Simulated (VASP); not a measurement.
A run of VASP 6.6.1:

The input INCAR:

```
PREC = Accurate
ENCUT = 520
EDIFF = 1E-6
ISMEAR = 0
SIGMA = 0.15
LREAL = F
LASPH = T
NELM = 100
ALGO = Normal
ISIF = 2
LWAVE = F
LCHARG = F
GGA = PE
IVDW = 12
NBANDS = 10
```

The input KPOINTS:

```
Automatic mesh
0
Gamma
  22 22 22
```

File POSCAR:

```
Br
1.0
   -1.3694938339      1.5116223850      3.6715357979
    1.5116223850     -1.3694938339      3.6715357979
    1.4263598404      1.4263598404     -3.6146697915
Br
1
Direct
    0.0000000000      0.0000000000      0.0000000000
```

Potentials or basis: VASP PAW PBE potentials, release 64 (Br).

Run with:

```sh
$ cat potpaw_PBE.64/Br/POTCAR > POTCAR
$ mpirun -np 1 vasp_std > vasp.out
```

Hardware: 1 thread of Intel Xeon 8259CL, with other jobs on the host.

**Question.** Estimate the wall time of this run.

**Answer.** Run time: 25 min on 1 thread of Intel Xeon 8259CL, with other jobs on the host, peak memory 0.85 GiB. Counts: scf iterations 11, k points 2796.
